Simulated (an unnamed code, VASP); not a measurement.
Two plane-wave programs on Rh

File INCAR:

```
PREC = Accurate
ENCUT = 400
EDIFF = 1E-6
ISMEAR = 0
SIGMA = 0.1
LREAL = F
LASPH = T
NELM = 120
ALGO = Normal
ISIF = 2
LWAVE = F
LCHARG = T
LDIPOL = T
IDIPOL = 3
DIPOL = 0.5 0.5 0.500
GGA = CA
LELF = T
LVHAR = T
LVACPOTAV = T
NBANDS = 54
GGA_COMPAT = F
NELMDL = -8
```

KPOINTS

```
Automatic mesh
0
Gamma
  15 15 1
```

The input POSCAR:

```
Rh
1.0
    2.6542592381      0.0000000000      0.0000000000
   -1.3271296191      2.2986559285      0.0000000000
    0.0000000000      0.0000000000     25.8359679642
Rh
6
Direct
    0.6666666667      0.3333333333      0.2902929749
    0.3333333333      0.6666666667      0.3741757849
    0.0000000000      0.0000000000      0.4580585950
    0.6666666667      0.3333333333      0.5419414050
    0.3333333333      0.6666666667      0.6258242151
    0.0000000000      0.0000000000      0.7097070251
```

Input for the unnamed code:

```yaml
crystal:
  lattice:
    - [2.6542592381, 0.0, 0.0]
    - [-1.3271296191, 2.2986559285, 0.0]
    - [0.0, 0.0, 25.8359679642]
  atoms:
    - { symbol: Rh, position: [0.6666666667, 0.3333333333, 0.2902929749] }
    - { symbol: Rh, position: [0.3333333333, 0.6666666667, 0.3741757849] }
    - { symbol: Rh, position: [0.0, 0.0, 0.458058595] }
    - { symbol: Rh, position: [0.6666666667, 0.3333333333, 0.541941405] }
    - { symbol: Rh, position: [0.3333333333, 0.6666666667, 0.6258242151] }
    - { symbol: Rh, position: [0.0, 0.0, 0.7097070251] }
basis:
  ecutwfc: 420
kpoints:
  mp_grid: { grid: [15, 15, 1] }
hamiltonian:
  xc: lda
scf:
  occupations: { method: gaussian, width: 0.1 }
output:
  forces: true
  stress: true
  eigenvalues: true
  write_density: true
  write_potential: true
  elf: true
  volumetric_format: npy
efield:
  axis: 3
  dipole_correction: true
```

Alike in both runs: task single point; functional LDA; k mesh 15 × 15 × 1; occupations gaussian, width 0.1 eV; no spin polarisation.

|  | VASP | unnamed code |
| --- | --- | --- |
| version | VASP 6.6.1 | unnamed code |
| potentials or method | VASP PAW LDA potentials, release 64 (Rh_pv) | scalar-relativistic, plane waves, PAW |
| plane-wave cutoff (eV) | 400 | 420 |
| valence electrons in the cell | 90 | 102 |

|  | VASP | unnamed code | unnamed code less VASP |
| --- | --- | --- | --- |
| gap on the k mesh at the Fermi level (eV) | none | none | - |
| rms of the force components (eV/Å) | 0.159 | 0.167 | +0.0080 |
| work function, face that differs most (eV) | 5.55 | 5.55 | -0.001 |

LDA's correlation is that of Perdew and Zunger in VASP and of Perdew and Wang (1992) in the unnamed code. Atom by atom the forces differ by 0.012 eV/Å (rms over components). A gap of «none» marks a metal or a gap that the smearing closes. VASP's potentials hold 90 valence electrons a cell and the unnamed code's 102, so a difference there can come from the potentials and not from the codes. The unnamed code's warnings: xc potential rough in thin density.

How long it took:

|  | unnamed code | VASP |
| --- | --- | --- |
| wall time | 52 s | not given |
| run on | 1 thread | 1 core |
| processor | Intel Xeon Platinum 8488C (Sapphire Rapids) | Intel Xeon 8259CL |
| launch command | `dft run input.yaml --threads 1 --pin off --max-ram 2560MiB --backend cpu --events-out ev --progress --plain --runs-dir out` | `mpirun -np 1 vasp_std > vasp.out` |

Each run was timed once on a host shared with other jobs, which can slow it. A run may also have computed things that aren't shown. The unnamed code was a development build.
